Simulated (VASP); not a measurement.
Here is a VASP 6.6.1 calculation.

File INCAR:

```
ALGO     = Normal         # electronic algorithm
DIPOL    = 0.5 0.5 0.719
EDIFF    = 1E-6           # SCF threshold, eV
ENCUT    = 400            # plane-wave cutoff, eV
GGA      = PE             # functional
GGA_COMPAT= False        
IDIPOL   = 3            
ISIF     = 2              # what is computed and relaxed
ISMEAR   = 1              # smearing method
LASPH    = True           # aspherical terms in the spheres
LCHARG   = False          # write CHGCAR
LDIPOL   = True         
LREAL    = False          # projectors in reciprocal space
LWAVE    = False          # write WAVECAR
NBANDS   = 14             # bands
NELM     = 120            # most SCF steps
NELMDL   = -8           
PREC     = Accurate       # precision mode
SIGMA    = 0.1            # smearing width, eV
```

File KPOINTS:

```
k-points
0
Gamma
  15 15 1
```

POSCAR

```
Al
1.0
    1.4602435423      2.5292160068      0.0000000000
   -2.9204870847      0.0000000000      0.0000000000
    0.0000000000      0.0000000000     35.0328448454
Al
4
Direct
    0.6666666667      0.3333333333      0.6202558894
    0.3333333333      0.6666666667      0.6855319056
    0.0000000000      1.0000000000      0.7519540237
    0.6666666667      0.3333333333      0.8181355405
```

Potentials or basis: VASP PAW PBE potentials, release 64 (Al).

Launch:

```sh
$ cat potpaw_PBE.64/Al/POTCAR > POTCAR
$ mpirun -np 1 vasp_std > vasp.out
```

**Question.** Estimate the band gap on the k mesh.

**Answer.** Zero (bands 6 and 7 overlap by 1.91 eV).

**Question.** Estimate the largest force.

**Answer.** 0.204 eV/Å.

Forces in eV/Å, atoms in the order of the input:
```
Al   0.000  0.000 -0.040
Al   0.000  0.000  0.204
Al   0.000  0.000 -0.113
Al   0.000  0.000 -0.051
```

The PBE single point behind this (4 atoms in its input) needed 2.5 min of wall time on one MPI rank of Intel Xeon (Emerald Rapids). The host was shared with other jobs, which can slow a run.
